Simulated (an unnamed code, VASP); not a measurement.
**SiO2: VASP beside the unnamed code**

```
Si O
1.0
     4.02011    2.32101    2.63185
    -4.02011    2.32101    2.63185
     0.00000   -4.64202    2.63185
Si O
3 6
Direct
  0.71468 0.28532 0.50000
  0.50000 0.71468 0.28532
  0.28532 0.50000 0.71468
  0.30936 0.69064 0.50000
  0.50000 0.30936 0.69064
  0.69064 0.50000 0.30936
  0.00000 0.33403 0.66597
  0.66597 0.00000 0.33403
  0.33403 0.66597 0.00000
```

Alike in both runs: functional PBE; k mesh 6 × 6 × 6; occupations gaussian, width 0.02 eV; no spin polarisation.

The unnamed code relaxed the structure, and its values are those at the end. VASP's run is a single point on that final structure, the one shown.

```csv
,VASP,unnamed code
version,VASP 6.6.1,unnamed code
potentials or method,"VASP PAW PBE potentials, release 64 (Si, O)","scalar-relativistic, plane waves, PAW"
plane-wave cutoff (eV),600,420
valence electrons in the cell,48,48
```

```tsv
	VASP	unnamed code	unnamed code less VASP
gap on the k mesh at the Fermi level (eV)	5.57	5.57	-0.002
least direct gap on the mesh (eV)	5.57	5.57	-0.002
pressure (GPa)	-0.1	0.0	+0.08
rms of the force components (eV/Å)	0.022	0.001	-0.0214
```

Cost of the runs:

- unnamed code: 45 s of wall time on 2 threads of an Intel Xeon Platinum 8488C (Sapphire Rapids), started by `dft run input.yaml --threads 2 --pin off --max-ram 5120MiB --backend cpu --events-out ev --progress --plain --runs-dir out`.

Each run was timed once on a host shared with other jobs, which can slow it. The unnamed code's time covers its whole relaxation, of 8 steps. The unnamed code was a development build.
